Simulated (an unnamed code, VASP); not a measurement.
**Two plane-wave programs on TiO2**

POSCAR

```
TiO2
1.0
    0.0000000000      2.4207955305      2.4207955305
    2.4207955305      0.0000000000      2.4207955305
    2.4207955305      2.4207955305      0.0000000000
Ti O
1 2
Direct
    0.0000000000      0.0000000000      0.0000000000
    0.2500000000      0.2500000000      0.2500000000
    0.7500000000      0.7500000000      0.7500000000
```

The input INCAR.step1:

```
PREC = Accurate
ENCUT = 520
EDIFF = 1E-5
ISMEAR = 0
SIGMA = 0.01
LREAL = F
LASPH = T
NELM = 80
ALGO = Normal
ISIF = 2
LWAVE = T
GGA = PE
NBANDS = 19
KPAR = 2
```

The input INCAR.step2:

```
PREC = Accurate
ENCUT = 520
EDIFF = 1E-7
ISMEAR = 0
SIGMA = 0.01
LREAL = F
LASPH = T
NELM = 80
ALGO = Normal
ISIF = 2
LWAVE = F
LCHARG = T
GGA = PE
LHFCALC = T
HFSCREEN = 0.2079
PRECFOCK = Normal
LVHAR = T
ISTART = 1
NBANDS = 19
KPAR = 2
```

The input KPOINTS:

```
regular mesh
0
Gamma
  6 6 6
```

Input for the unnamed code:

```yaml
crystal:
  lattice:
    - [0.0, 2.4207955305, 2.4207955305]
    - [2.4207955305, 0.0, 2.4207955305]
    - [2.4207955305, 2.4207955305, 0.0]
  atoms:
    - { symbol: Ti, position: [0.0, 0.0, 0.0] }
    - { symbol: O, position: [0.25, 0.25, 0.25] }
    - { symbol: O, position: [0.75, 0.75, 0.75] }
kpoints:
  mp_grid: { grid: [6, 6, 6] }
  band_path:
    path:
      - [0.0, 0.0, 0.0]
      - [0.5, 0.0, 0.5]
      - [0.625, 0.25, 0.625]
      - [0.375, 0.375, 0.75]
      - [0.5, 0.5, 0.5]
      - [0.5, 0.25, 0.75]
      - [0.0, 0.5, 0.5]
    npoints: 1
hamiltonian:
  xc: hse06
scf:
  occupations: { method: fixed }
  n_extra_bands: 4
output:
  forces: true
  stress: true
  eigenvalues: true
```

Change from the starting cell: hydrostatic strain +1.0%.

Alike in both runs: task single point; functional HSE06; k mesh 6 × 6 × 6; no spin polarisation.

```csv
,VASP,unnamed code
version,VASP 6.6.1,unnamed code
potentials or method,"VASP PAW PBE potentials, release 64 (Ti_sv, O)","plane waves, PAW"
plane-wave cutoff (eV),520,420
occupations,"gaussian, width 0.01 eV",fixed
valence electrons in the cell,24,24
```

VASP gave:

- gap on the k mesh at the Fermi level (eV): 2.56
- pressure (GPa): -10.6

Task: Estimate the unnamed code's values.

Result: gap on the k mesh at the Fermi level (eV): 2.58; pressure (GPa): -11.6.

The unnamed code's warnings: stress exchange threshold loose, stress scf threshold loose.

Cost of the runs:

- unnamed code: 17 s of wall time on 4 threads of an Arm Neoverse V2, started by `dft run input.yaml --threads 4 --pin off --max-ram 4608MiB --backend cpu --events-out ev --progress --plain --runs-dir out`.

Each run was timed once on a shared host, so it is rough. A time includes anything else that the run computed. The unnamed code was a development build. These times show the scale of the cost.
